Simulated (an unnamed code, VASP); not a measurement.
# One calculation of Bi, two programs

Contents of INCAR:

```
SYSTEM = Bi
PREC = Accurate
ENCUT = 520
EDIFF = 1E-6
ISMEAR = -1
SIGMA = 0.05
LREAL = .False.
LASPH = .True.
NELM = 150
ALGO = Fast
ISIF = 2
LWAVE = .False.
LCHARG = .False.
MAGMOM = 0 0 0 0 0 0
LORBIT = 11
LSORBIT = .True.
GGA_COMPAT = .False.
LORBMOM = .True.
GGA = PS
NBANDS = 42
```

KPOINTS

```
Automatic mesh
0
Gamma
  8 8 4
  0 0 0
```

File POSCAR:

```
Bi
1.0
    3.2383762460      0.0000000000      0.0000000000
    0.0000000000      3.2216433200      0.0000000000
   -0.0804548793      0.0000000000      6.4438887882
Bi
2
Direct
    0.5442472500      0.0000000000      0.7495778900
    0.4557527500      0.0000000000      0.2504221100
```

input.yaml

```yaml
crystal:
  lattice:
    - [3.238376246, 0.0, 0.0]
    - [0.0, 3.22164332, 0.0]
    - [-0.0804548793, 0.0, 6.4438887882]
  atoms:
    - { symbol: Bi, position: [0.54424725, 0.0, 0.74957789] }
    - { symbol: Bi, position: [0.45575275, 0.0, 0.25042211] }
hamiltonian:
  xc: pbesol
  pseudopotentials: { kind: paw_fr }
magnetization:
  noncollinear: true
  spin_orbit: true
kpoints:
  mp_grid: { grid: [8, 8, 4] }
  band_path:
    path:
      - [[0.0, 0.0, 0.0], [0.0, 0.0, 0.5], [-0.4969406608, 0.0, 0.512346095], [-0.5, 0.0, 0.5], [-0.5, 0.5, 0.5], [-0.5030593392, 0.5, 0.487653905], [-0.5, 0.5, 0.0], [-0.5, 0.0, 0.0], [-0.5030593392, 0.0, 0.487653905]]
      - [[-0.4969406608, 0.5, 0.512346095], [0.0, 0.5, 0.5], [0.0, 0.5, 0.0]]
      - [[0.0, 0.0, 0.5], [0.0, 0.5, 0.5]]
    npoints: 14
scf:
  occupations: { method: fermi_dirac, width: 0.05 }
  n_extra_bands: 6
output:
  forces: true
  stress: true
  eigenvalues: true
  fatbands: false
```

Alike in both runs: functional PBEsol; k mesh 8 × 8 × 4; occupations fermi-dirac, width 0.05 eV; non-collinear spin, spin-orbit coupling.

|  | VASP | unnamed code |
| --- | --- | --- |
| version | VASP 6.6.1 | unnamed code |
| potentials or method | VASP PAW PBE potentials, release 64 (Bi_d) | unnamed-code PAW |
| plane-wave cutoff (eV) | 520 | 420 |
| valence electrons in the cell | 30 | 30 |
| task | single point | band structure |

```csv
,VASP,unnamed code,unnamed code less VASP
pressure (GPa),0.5,0.7,+0.20
"traceless stress, the component that is largest in VASP (GPa)",0.23,0.21,-0.021
rms of the force components (eV/Å),0.004,0.004,+0.0004
```

VASP's potentials were made for PBE, not for PBEsol. Atom by atom the forces differ by 0.000 eV/Å (rms over components).

Time and hardware:

|  | VASP | unnamed code |
| --- | --- | --- |
| wall time | not given | 44 s |
| run on | 1 core | 2 threads |
| processor | AMD EPYC 9R14 (Zen 4) | Arm Neoverse V2 |
| launch command | `mpirun -np 1 vasp_ncl > vasp.out` | `dft run input.yaml --threads 2 --pin off --max-ram 5632MiB --backend cpu --events-out ev --progress --plain --runs-dir out` |

Each run was timed once on a shared host, so it is rough. A time includes anything else that the run computed. The unnamed code was a development build.
